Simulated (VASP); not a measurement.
Input of a VASP 6.6.1 run:

Contents of INCAR:

```
PREC = Accurate ; ENCUT = 500
EDIFF = 1E-6 ; ISMEAR = 0
SIGMA = 0.2 ; LREAL = F
LASPH = T ; NELM = 120
ALGO = Normal ; ISIF = 2
LWAVE = F ; LCHARG = F
GGA = PE ; NBANDS = 50
GGA_COMPAT = F
```

File KPOINTS:

```
regular mesh
0
Gamma
  3 3 4
```

POSCAR

```
Ta4In3
1.0
    5.7250835220      0.0000000026      0.0000000000
   -2.8625417633      4.9580677675      0.0000000000
    0.0000000000      0.0000000000      5.6315575215
Ta In
4 3
Direct
    0.5000000000      0.0000000000      0.0000000000
    0.0000000000      0.5000000000      0.0000000000
    0.5000000000      0.5000000000      0.0000000000
    0.0000000000      0.0000000000      0.5000000000
    0.5000000000      0.0000000000      0.5000000000
    0.0000000000      0.5000000000      0.5000000000
    0.5000000000      0.5000000000      0.5000000000
```

Potentials or basis: VASP PAW PBE potentials, release 64 (Ta_pv, In_d).

Run with:

```console
$ cat potpaw_PBE.64/Ta_pv/POTCAR potpaw_PBE.64/In_d/POTCAR > POTCAR
$ mpirun -np 1 vasp_std > vasp.out
```

(1) Predict the pressure.

(2) What does it give for the band gap on the k mesh?

Results:

(1) 0.0 GPa.

(2) zero (an odd number of electrons rules out a gap without spin polarisation).

Caveat: the k points lie up to 0.42 Å⁻¹ apart, too coarse for converged energies and pressures of a metal; spin-orbit coupling is left out, which moves the levels of the heavy elements.

Time and hardware: the PBE single point behind this (7 atoms in its input) needed 2.6 min (wall time) on one MPI rank of Intel Xeon 8481C. The host was shared, so the time is rough.
